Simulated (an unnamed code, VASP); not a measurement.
# Pt in VASP and in the unnamed code

The input INCAR:

```
SYSTEM = Pt
  PREC = Accurate
  ENCUT = 520
  EDIFF = 1E-6
  ISMEAR = 1
  SIGMA = 0.3
  LREAL = .False.
  LASPH = .True.
  NELM = 60
  ALGO = Normal
  ISIF = 2
  LWAVE = .False.
  LCHARG = .False.
  NBANDS = 11
```

Contents of KPOINTS:

```
Automatic mesh
0
Gamma
  14 14 14
  0 0 0
```

File POSCAR:

```
Pt
1.0
    0.0000000000      1.9474302061      1.9474302061
    1.9474302061      0.0000000000      1.9474302061
    1.9474302061      1.9474302061      0.0000000000
Pt
1
Direct
    0.0000000000      0.0000000000      0.0000000000
```

Input for the unnamed code:

```yaml
crystal:
  lattice:
    - [0.0, 1.9474302061, 1.9474302061]
    - [1.9474302061, 0.0, 1.9474302061]
    - [1.9474302061, 1.9474302061, 0.0]
  atoms:
    - { symbol: Pt, position: [0.0, 0.0, 0.0] }
hamiltonian:
  xc: lda
  pseudopotentials:
    kind: paw
    paw:
      Pt: "pseudopotentials/Pt.paw"
basis:
  ecutwfc: 420
  fft_grid_basis: typed
kpoints:
  mp_grid: { grid: [14, 14, 14], shift: [0, 0, 0] }
magnetization:
  spin_polarized: false
scf:
  occupations: { method: methfessel_paxton, width: 0.3 }
  lower_state_search: "off"
output:
  stress: true
  write_density: true
  write_potential: true
  elf: true
  volumetric_format: npy
```

Alike in both runs: task single point; functional LDA; k mesh 14 × 14 × 14; occupations methfessel-paxton of order 1, width 0.3 eV; no spin polarisation.

|  | VASP | unnamed code |
| --- | --- | --- |
| version | VASP 6.6.1 | unnamed code |
| potentials or method | VASP PAW LDA potentials, release 64 (Pt), cutoff 520 eV | plane waves (420 eV) with PAW, scalar-relativistic |
| valence electrons in the cell | 10 | 18 |

The unnamed code gave:

```
pressure (GPa) : -0.3
```

Problem. What did VASP give for the same quantities?

Solution. Pressure (GPa): 0.4.

LDA's correlation is that of Perdew and Zunger in VASP and of Perdew and Wang (1992) in the unnamed code. VASP's potentials hold 10 valence electrons a cell and the unnamed code's 18, so a difference there can come from the potentials and not from the codes.

Neither program's run includes spin-orbit coupling.

Cost of the runs:

- unnamed code: 0.85 s of wall time on 2 threads of an Arm Neoverse V2, started by `dft run input.yaml --threads 2 --pin off --max-ram 5120MiB --backend cpu --events-out ev --progress --plain --runs-dir out`.

Each run was timed once on a host shared with other jobs, which can slow it. A run may also have computed things that aren't shown. The unnamed code was a development build. These times show the scale of the cost.
